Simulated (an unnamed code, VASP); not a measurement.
**C3N4 in VASP and in the unnamed code**

Contents of INCAR:

```
SYSTEM = C3N4
ALGO = Normal ; EDIFF = 1E-6
EDIFFG = -0.04 ; ENCUT = 600
GGA = PE ; IBRION = 2
ISIF = 3 ; ISMEAR = 0
LASPH = .TRUE. ; LCHARG = .FALSE.
LREAL = .FALSE. ; LWAVE = .FALSE.
NELM = 100 ; NSW = 90
PREC = Accurate ; SIGMA = 0.1
```

Contents of KPOINTS:

```
k-points
0
G
  6 6 4
  0 0 0
```

Contents of POSCAR:

```
C3N4
1.0
    4.5773580900      0.0000000000      0.0000000000
   -2.2886790500      3.9641083900      0.0000000000
    0.0000000000      0.0000000000      4.6449020900
C N
3 4
Direct
    0.5000000000      0.0000000000      0.0000000000
    0.0000000000      0.5000000000      0.0000000000
    0.5000000000      0.5000000000      0.0000000000
    0.0000000000      0.0000000000      0.2596834300
    0.0000000000      0.0000000000      0.7403165700
    0.3333333300      0.6666666700      0.5000000000
    0.6666666700      0.3333333300      0.5000000000
```

Input for the unnamed code:

```yaml
crystal:
  lattice:
    - [4.57735809, 0.0, 0.0]
    - [-2.28867905, 3.96410839, 0.0]
    - [0.0, 0.0, 4.64490209]
  atoms:
    - { symbol: C, position: [0.5, 0.0, 0.0] }
    - { symbol: C, position: [0.0, 0.5, 0.0] }
    - { symbol: C, position: [0.5, 0.5, 0.0] }
    - { symbol: "N", position: [0.0, 0.0, 0.25968343] }
    - { symbol: "N", position: [0.0, 0.0, 0.74031657] }
    - { symbol: "N", position: [0.33333333, 0.66666667, 0.5] }
    - { symbol: "N", position: [0.66666667, 0.33333333, 0.5] }
basis:
  ecutwfc: 420
kpoints:
  mp_grid: { grid: [6, 6, 4] }
hamiltonian:
  xc: pbe
scf:
  occupations: { method: gaussian, width: 0.1 }
  lower_state_search: "off"
output:
  forces: true
  stress: true
  eigenvalues: true
relax:
  adjacent_minimum: "off"
  f_tol: 0.04
  max_steps: 70
  cell: { stress_tol: 0.4 }
```

Change from the starting cell: species swapped into the Hf4Al3 type (P6/mmm, No. 191).

Alike in both runs: task relaxation of cell and atoms; functional PBE; k mesh 6 × 6 × 4; occupations gaussian, width 0.1 eV; no spin polarisation.

|  | VASP | unnamed code |
| --- | --- | --- |
| version | VASP 6.6.1 | unnamed code |
| potentials or method | VASP PAW PBE potentials, release 64 (C, N) | scalar-relativistic, plane waves, PAW |
| plane-wave cutoff (eV) | 600 | 420 |
| valence electrons in the cell | 32 | 32 |

|  | VASP | unnamed code | unnamed code less VASP |
| --- | --- | --- | --- |
| gap on the k mesh at the Fermi level, each at its own relaxed structure (eV) | none | none | - |
| relaxed volume (Å³/atom) | 9.00 | 11.67 | +2.676 |
| relaxed length of the cell vector where the two differ most in proportion (Å) | 6.242 | 8.293 | +2.0516 |

A gap of «none» marks a metal or a gap that the smearing closes. One of these differences is far larger than is usual between the two programs; its cause wasn't traced.

Noted on VASP's run: the volume moved by over 15 %.

Time and hardware:

|  | VASP | unnamed code |
| --- | --- | --- |
| wall time | not given | 100 s |
| run on | 1 core | 1 thread |
| processor | AMD EPYC 9R45 (Zen 5) | Arm Neoverse V2 |
| launch command | `mpirun -np 1 vasp_std > vasp.out` | `dft run input.yaml --threads 1 --pin off --max-ram 2048MiB --backend cpu --events-out ev --progress --plain --runs-dir out` |

Each time is that of a single run on a host shared with other jobs, which can slow it. The unnamed code's time covers its whole relaxation, of 42 steps. The unnamed code was a development build.
